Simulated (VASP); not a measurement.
# SiGe (P6_3/mmc) in VASP: notebook

SiGe is run at these levels: PBE, r2SCAN; tasks: relaxation of cell and atoms.

Program: VASP 6.6.1. These are calculated values, not measurements. Logs are shortened: lines on timing, memory, paths and dates and some standing lists are left out, and cuts for length are marked.

### Step 1. The cell of the first run

Symmetry: P6_3/mmc, No. 194, hexagonal system. Conventional cell: a = 3.980 Å, b = 3.980 Å, c = 4.975 Å, α = 90.00°, β = 90.00°, γ = 120.00°. Within 3.0 Å of Ge (site symmetry -6m2) lie 5 Si at 2.30 to 2.49 Å. Si (site symmetry -6m2) has 5 Ge at 2.30 to 2.49 Å within 3.0 Å.

### Step 2. Relaxation of cell and atoms, PBE

Contents of INCAR:

```
ALGO     = Normal         # electronic algorithm
EDIFF    = 1E-6           # SCF threshold, eV
EDIFFG   = -0.005         # ionic threshold
ENCUT    = 600            # plane-wave cutoff, eV
GGA      = PE             # functional
IBRION   = 2              # ionic algorithm
ISIF     = 3              # what is computed and relaxed
ISMEAR   = -1             # smearing method
LASPH    = T              # aspherical terms in the spheres
LCHARG   = F              # write CHGCAR
LREAL    = F              # projectors in reciprocal space
LWAVE    = F              # write WAVECAR
NELM     = 100            # most SCF steps
NSW      = 80             # ionic steps
PREC     = Accurate       # precision mode
SIGMA    = 0.02           # smearing width, eV
```

Contents of KPOINTS:

```
k-points
0
Gamma
  6 6 6
```

Contents of POSCAR:

```
SiGe
1.0
    3.9803045614      0.0000000000      0.0000000000
   -1.9901522807      3.4470448650      0.0000000000
    0.0000000000      0.0000000000      4.9751163000
Ge Si
2 2
Direct
    0.3333333333      0.6666666667      0.2500000000
    0.6666666667      0.3333333333      0.7500000000
    0.6666666667      0.3333333333      0.2500000000
    0.3333333333      0.6666666667      0.7500000000
```

Potentials or basis: VASP PAW PBE potentials, release 64 (Ge_d, Si).

Started as:

```sh
cat potpaw_PBE.64/Ge_d/POTCAR potpaw_PBE.64/Si/POTCAR > POTCAR
mpirun -np 1 vasp_std > vasp.out
```

OUTCAR:

```text
EDIFF = 1E-6
   EDIFFG = -0.005
   ENCUT = 600
   GGA = PE
   IBRION = 2
   ISIF = 3
   ISMEAR = -1
   LASPH = T
   LREAL = F
   NELM = 100
   NSW = 80
   PREC = Accurate

 ion  position               nearest neighbor table
   1  0.333  0.667  0.250-   3 2.30   3 2.30   3 2.30   4 2.49   4 2.49
   2  0.667  0.333  0.750-   4 2.30   4 2.30   4 2.30   3 2.49   3 2.49
   3  0.667  0.333  0.250-   1 2.30   1 2.30   1 2.30   2 2.49   2 2.49
   4  0.333  0.667  0.750-   2 2.30   2 2.30   2 2.30   1 2.49   1 2.49

  LATTYP: Found a hexagonal cell.
 ALAT       =     3.9803045614
 C/A-ratio  =     1.2499335725

  Lattice vectors:

 A1 = (   3.9803045614,   0.0000000000,   0.0000000000)
 A2 = (  -1.9901522807,   3.4470448650,   0.0000000000)
 A3 = (   0.0000000000,   0.0000000000,   4.9751163000)

Analysis of symmetry for initial positions (statically):
=====================================================================
 Subroutine PRICEL returns:
 Original cell was already a primitive cell.

 Routine SETGRP: Setting up the symmetry group for a
 hexagonal supercell.

 Subroutine GETGRP returns: Found 24 space group operations
 (whereof 12 operations were pure point group operations)
 out of a pool of 24 trial point group operations.

The static configuration has the point symmetry D_3d.
 The point group associated with its full space group is D_6h.

Analysis of symmetry for dynamics (positions and initial velocities):
=====================================================================
 Subroutine PRICEL returns:
 Original cell was already a primitive cell.

 Routine SETGRP: Setting up the symmetry group for a
 hexagonal supercell.

 Subroutine GETGRP returns: Found 24 space group operations
 (whereof 12 operations were pure point group operations)
 out of a pool of 24 trial point group operations.

The dynamic configuration has the point symmetry D_3d.
 The point group associated with its full space group is D_6h.

 Subroutine INISYM returns: Found 24 space group operations
 (whereof 12 operations are pure point group operations),
 and found     1 'primitive' translations

----------------------------------------------------------------------------------------

                                     Primitive cell

  volume of cell :      68.2600

  direct lattice vectors                    reciprocal lattice vectors
     3.980304561  0.000000000  0.000000000     0.251237056  0.145051782  0.000000000
    -1.990152281  3.447044865  0.000000000     0.000000000  0.290103564  0.000000000
     0.000000000  0.000000000  4.975116300     0.000000000  0.000000000  0.201000326

  length of vectors
     3.980304561  3.980304561  4.975116300     0.290103564  0.290103564  0.201000326

[... 44 lines left out ...]
  0.500000  0.000000  0.000000      3.000000
  0.166667  0.166667  0.000000      6.000000
  0.333333  0.166667  0.000000     12.000000
[... 16 lines left out ...]
  0.166667  0.000000  0.500000      6.000000
  0.333333  0.000000  0.500000      6.000000
 [... further k-points ...]
   k-points           NKPTS =     28   k-points in BZ     NKDIM =     28   number of bands    NBANDS=     22
   number of dos      NEDOS =    301   number of ions     NIONS =      4
   total plane-waves  NPLWV =  40960
   dimension x,y,z NGX =    32 NGY =   32 NGZ =   40
   dimension x,y,z NGXF=    64 NGYF=   64 NGZF=   80
   ions per type =               2   2
   NGX,Y,Z   is equivalent  to a cutoff of  13.37, 13.37, 13.37 a.u.
   NGXF,Y,Z  is equivalent  to a cutoff of  26.73, 26.73, 26.73 a.u.
 SYSTEM =  unknown system
   PREC   = accura    normal or accurate (medium, high low for compatibility)
   ISTART =      0    job   : 0-new  1-cont  2-samecut
   ICHARG =      2    charge: 1-file 2-atom 10-const
   ISPIN  =      1    spin polarized calculation?
   LNONCOLLINEAR =      F non collinear calculations
   LSORBIT =      F    spin-orbit coupling
   LASPH  =      T    aspherical Exc in radial PAW
   ENCUT  =  600.0 eV  44.10 Ry    6.64 a.u.   7.95  7.95  9.94*2*pi/ulx,y,z
   NELM   =    100;   NELMIN=  2; NELMDL= -5     # of ELM steps
   EDIFF  = 0.1E-05   stopping-criterion for ELM
   LREAL  =      F    real-space projection
   EDIFFG = -.5E-02   stopping-criterion for IOM
   NSW    =     80    number of steps for IOM
   IBRION =      2    ionic relax: 0-MD 1-quasi-New 2-CG
   NFREE  =      1    steps in history (QN), initial steepest desc. (CG)
   ISIF   =      3    stress and relaxation
   ISYM   =      2    0-nonsym 1-usesym 2-fastsym
   POTIM  = 0.5000    time-step for ionic-motion
   TEBEG  =    0.0;   TEEND  =   0.0 temperature during run
   PSTRESS=    0.0 pullay stress
   NELECT =      36.0000    total number of electrons
   NUPDOWN=      -1.0000    fix difference up-down
   EMIN   =  10.00;   EMAX   =-10.00  energy-range for DOS
   EFERMI =   0.00;   METHOD = LEGACY
   ISMEAR =    -1;   SIGMA  =   0.02  broadening in eV -4-tet -1-fermi 0-gaus
   EFERMI_NEDOS =   21; number of points for ismear=-14 and -15
   IALGO  =     38    algorithm
   IMIX   =      4    mixing-type and parameters
     AMIX     =   0.40;   BMIX     =  1.00
     AMIX_MAG =   1.60;   BMIX_MAG =  1.00
  volume/ion in A,a.u.               =      17.07       115.16
  Fermi-wavevector in a.u.,A,eV,Ry     =   1.322676  2.499495 23.803012  1.749472
  Thomas-Fermi vector in A             =   2.452340
   LORBIT       =      0    0 simple, 1 ext, 2 COOP (PROOUT), +10 PAW based schemes
   GGA     = PE    functional components
   LHFCALC =     F    Hartree Fock is set to
   AEXX    =    0.0000 exact exchange contribution
   IVDW    =     0    specifies the selected vdW correction
   LEPSILON=     F    determine dielectric tensor
   LRPA    =     F    only Hartree local field effects (RPA)
 conjugate gradient relaxation of ions
 non-spin polarized calculation
  energy-cutoff  :      600.00
  volume of cell :       68.26
 maximum number of plane-waves:      2316
 NGX is ok and might be reduce to    32
   NGX = 15   NGY = 15   NGZ = 19

--------------------------------------- Ionic step        1  -------------------------------------------

 number of electron      35.9999985 magnetization

 Free energy of the ion-electron system (eV)
  ---------------------------------------------------
  ext. energy  EPLUGINS =         0.00000000
  ---------------------------------------------------
  free energy    TOTEN  =       -17.20034920 eV

  energy without entropy =      -17.19377610  energy(sigma->0) =      -17.19706265

 E-fermi :   7.8236     XC(G=0): -10.7628

 val. band max:        7.8205147076   @ k =   0.1667   0.1667   0.0000
 cond. band min:       7.8278352767   @ k =   0.0000   0.0000   0.0000
 fundamental gap:      0.0073205691
 Fermi energy:         7.8236334164
[... 1512 lines left out ...]
--------------------------------------- Ionic step        9  -------------------------------------------

 number of electron      36.0000005 magnetization

 Free energy of the ion-electron system (eV)
  ---------------------------------------------------
  ext. energy  EPLUGINS =         0.00000000
  ---------------------------------------------------
  free energy    TOTEN  =       -18.36745035 eV

  energy without entropy =      -18.36415378  energy(sigma->0) =      -18.36580206

 E-fermi :   5.4101     XC(G=0):  -9.7524

 val. band max:        5.4073758565   @ k =   0.3333   0.1667   0.3333
 cond. band min:       5.4929343778   @ k =   0.3333   0.0000   0.5000
 fundamental gap:      0.0855585213
 Fermi energy:         5.4100568311
[... 631 lines left out ...]
  FREE ENERGIE OF THE ION-ELECTRON SYSTEM (eV)
  ---------------------------------------------------
  free  energy   TOTEN  =       -18.3674503531 eV

  energy  without entropy=      -18.3641537764  energy(sigma->0) =      -18.36580206

 reached required accuracy - stopping structural energy minimisation
```

CONTCAR:

```text
SiGe
   1.00000000000000
     4.2329908994379117    0.0000000000000000   -0.0000000000000000
    -2.1164954497189559    3.6658776529354262   -0.0000000000000000
    -0.0000000000000000   -0.0000000000000000    5.5176485040737466
  Ge              Si
     2     2
Direct
     0.3333333332999970    0.6666666667000030    0.2500000000000000
     0.6666666667000030    0.3333333332999970    0.7500000000000000
     0.6666666667000030    0.3333333332999970    0.2500000000000000
     0.3333333332999970    0.6666666667000030    0.7500000000000000

  0.00000000E+00  0.00000000E+00  0.00000000E+00
  0.00000000E+00  0.00000000E+00  0.00000000E+00
  0.00000000E+00  0.00000000E+00  0.00000000E+00
  0.00000000E+00  0.00000000E+00  0.00000000E+00
```

Wall time 1.9 min (1 thread of Intel Xeon 6975P-C (Granite Rapids), shared host); peak memory 0.22 GiB.

Results:

```yaml
Free_energy: -18.3675 eV
Relaxed_volume: 21.41 Å³/atom
Relaxed_cell: a = 4.233 Å, b = 4.233 Å, c = 5.518 Å, α = 90.00°, β = 90.00°, γ = 120.00°
Space_group_after_relaxing_to_0.1_Å: P6_3/mmc (No. 194)
Energy_gained_by_relaxing: 291.8 meV/atom
Ionic_steps: 9
Pressure_after_relaxing: 0.0 GPa
Band_gap_on_the_k_mesh: zero (bands 18 and 19 overlap by 2.36 eV)
```

The path:
| step | energy change (eV) | largest force (eV/Å) | pressure (GPa) | volume (Å³) |
| --- | --- | --- | --- | --- |
| 1 | 0.0000 | 0.0000 | 25.43 | 68.26 |
| 2 | -0.8503 | 0.0000 | -6.72 | 98.62 |
| 3 | -1.1608 | 0.0000 | 0.05 | 85.71 |
| 4 | -1.1606 | 0.0000 | -0.32 | 86.09 |
| 5 | -1.1657 | 0.0000 | -0.33 | 85.94 |
| 6 | -1.1669 | 0.0000 | -0.17 | 85.82 |
| 7 | -1.1670 | 0.0000 | -0.14 | 85.84 |
| 8 | -1.1670 | 0.0000 | -0.12 | 85.84 |
| 9 | -1.1671 | 0.0000 | 0.03 | 85.62 |

Final structure:
```xyz
4
Lattice="4.2330 0.0000 0.0000 -2.1165 3.6659 0.0000 0.0000 0.0000 5.5176" Properties=species:S:1:pos:R:3 pbc="T T T"
Ge    0.0000    2.4439    1.3794
Ge    2.1165    1.2220    4.1382
Si    2.1165    1.2220    1.3794
Si    0.0000    2.4439    4.1382
```

Caveat: the volume moved by over 15 % at a fixed basis, so the end points are rough.

### Step 3. Relaxation of cell and atoms, r2SCAN

This run uses another cell than the first one, of 21.42 Å³/atom.

Contents of POSCAR:

```
SiGe
1.0
    4.2345536843      0.0000000000      0.0000000000
   -2.1172768422      3.6672310643      0.0000000000
    0.0000000000      0.0000000000      5.5173192582
Ge Si
2 2
Direct
    0.3333333333      0.6666666667      0.2500000000
    0.6666666667      0.3333333333      0.7500000000
    0.6666666667      0.3333333333      0.2500000000
    0.3333333333      0.6666666667      0.7500000000
```

Contents of INCAR.step1:

```
SYSTEM = SiGe
PREC = Accurate ; ENCUT = 600
ISMEAR = -1 ; SIGMA = 0.02
LREAL = .FALSE. ; LASPH = .TRUE.
NELM = 100 ; GGA = PE
ALGO = Normal ; EDIFF = 1E-4
LWAVE = .TRUE. ; LCHARG = .FALSE.
```

Contents of INCAR.step2:

```
SYSTEM = SiGe
PREC = Accurate ; ENCUT = 600
EDIFF = 1E-7 ; ISMEAR = -1
SIGMA = 0.02 ; LREAL = .FALSE.
LASPH = .TRUE. ; NELM = 100
ALGO = Normal ; ISIF = 3
LWAVE = .FALSE. ; LCHARG = .FALSE.
METAGGA = R2SCAN ; LMIXTAU = .TRUE.
IBRION = 2 ; NSW = 80
EDIFFG = -0.005 ; ISTART = 1
```

Contents of KPOINTS:

```
Automatic mesh
0
G
  6 6 4
  0 0 0
```

Potentials or basis: VASP PAW PBE potentials, release 64 (Ge_d, Si).

Started as:

```sh
cat potpaw_PBE.64/Ge_d/POTCAR potpaw_PBE.64/Si/POTCAR > POTCAR
cp INCAR.step1 INCAR
mpirun -np 1 vasp_std > vasp.out
cp INCAR.step2 INCAR
mpirun -np 1 vasp_std > vasp.out
```

It took 5.7 min on 1 thread of Intel Xeon 6975P-C (Granite Rapids), shared host; peak memory 0.28 GiB.

It converged, with:

```yaml
Free_energy: -43.4203 eV
Relaxed_volume: 20.89 Å³/atom
Relaxed_cell: a = 4.181 Å, b = 4.181 Å, c = 5.520 Å, α = 90.00°, β = 90.00°, γ = 120.00°
Space_group_after_relaxing_to_0.1_Å: P6_3/mmc (No. 194)
Energy_gained_by_relaxing: 5.2 meV/atom
Ionic_steps: 5
Pressure_after_relaxing: 0.0 GPa
Band_gap_on_the_k_mesh: zero (bands 18 and 19 overlap by 2.26 eV)
```

The path:
```
step  energy change (eV)  largest force (eV/Å)  pressure (GPa)  volume (Å³)
   1              0.0000                0.0000           -1.96        85.68
   2             -0.0157                0.0000            1.14        82.46
   3             -0.0209                0.0000            0.05        83.48
   4             -0.0209                0.0000            0.01        83.53
   5             -0.0209                0.0000           -0.02        83.57
```

Final structure:
```
Ge Si
1.0
     4.18131    0.00000    0.00000
    -2.09065    3.62112    0.00000
     0.00000    0.00000    5.51950
Ge Si
2 2
Cartesian
  0.0000 2.4141 1.3799
  2.0907 1.2070 4.1396
  2.0907 1.2070 1.3799
  0.0000 2.4141 4.1396
```

Levels at points of the mesh, in eV from the Fermi level:
```tsv
k point	band 15	band 16	band 17	band 18	band 19	band 20	band 21	band 22
(0.00, 0.00, 0.00)	-2.98	-2.98	-0.49	-0.49	1.21	1.59	1.59	1.75
(0.50, 0.00, 0.00)	-4.41	-4.30	-2.61	-1.69	-1.26	2.57	4.90	5.45
(0.00, 0.00, 0.50)	-2.00	-2.00	-2.00	-2.00	-1.26	-1.26	2.65	2.65
(0.50, 0.00, 0.50)	-3.29	-3.29	-0.33	-0.33	0.37	0.37	2.45	2.45
```

Caveat: the PAW data sets were made with another functional, which shifts forces and pressure a little.

The gap in the log of VASP goes by the Fermi energy; the results here count the filled bands.